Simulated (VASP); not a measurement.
Input of a VASP 6.6.1 run:

The input POSCAR:

```
BN
1.0
    0.0000000000      3.2928569342      2.1632761876
    1.2509583917      0.0000000000      2.1632761876
    1.2509583917      3.2928569342      0.0000000000
B N
1 1
Direct
    0.0001138439      0.0001138439      0.9998861561
    0.6665861461      0.6665861461      0.3334138539
```

Contents of INCAR.step1:

```
PREC = Accurate
ENCUT = 500
EDIFF = 1E-8
ISMEAR = 0
SIGMA = 0.01
LREAL = F
LASPH = T
NELM = 60
ALGO = Normal
LWAVE = T
LCHARG = F
GGA = CA
```

INCAR.step2

```
PREC = Accurate
ENCUT = 500
EDIFF = 1E-8
ISMEAR = 0
SIGMA = 0.01
LREAL = F
LASPH = T
NELM = 1
ALGO = Exact
LWAVE = T
LCHARG = F
GGA = CA
NBANDS = 71
LOPTICS = T
ISTART = 1
```

Contents of INCAR.step3:

```
PREC = Accurate
ENCUT = 500
EDIFF = 1E-8
ISMEAR = 0
SIGMA = 0.01
LREAL = F
LASPH = T
ALGO = EVGW0
LWAVE = F
LCHARG = F
GGA = CA
NELMGW = 1
NBANDS = 71
ENCUTGW = 140.0
NOMEGA = 48
PRECFOCK = Fast
ISTART = 1
NBANDSGW = 12
```

KPOINTS

```
regular mesh
0
Gamma
  6 6 6
```

Potentials or basis: VASP PAW LDA potentials, release 64 (B_GW, N_GW).

The run is started by

```console
$ cat potpaw_LDA.64/B_GW/POTCAR potpaw_LDA.64/N_GW/POTCAR > POTCAR
$ cp INCAR.step1 INCAR
$ mpirun -np 1 vasp_std > vasp.out
$ cp INCAR.step2 INCAR
$ mpirun -np 1 vasp_std > vasp.out
$ cp INCAR.step3 INCAR
$ mpirun -np 1 vasp_std > vasp.out
```

Task: Estimate the quasiparticle gap.

Result: 5.00 eV.

Task: Estimate the least direct quasiparticle gap.

Result: 6.17 eV.

Task: What does it give for the least direct gap of the starting levels on the mesh?

Result: 4.41 eV.

Task: Estimate the band gap of the starting levels on the mesh.

Result: 3.41 eV.

Caveat: the k points lie up to 0.51 Å⁻¹ apart; bands, screening cutoff and mesh are small and nothing is extrapolated, so the quasiparticle values aren't converged.

Run time: the VASP run behind this (2 atoms in its input) needed 14 min of wall time on one MPI rank of Intel Xeon Platinum 8259CL (Skylake/Cascade Lake). The host was shared with other jobs, which can slow a run.
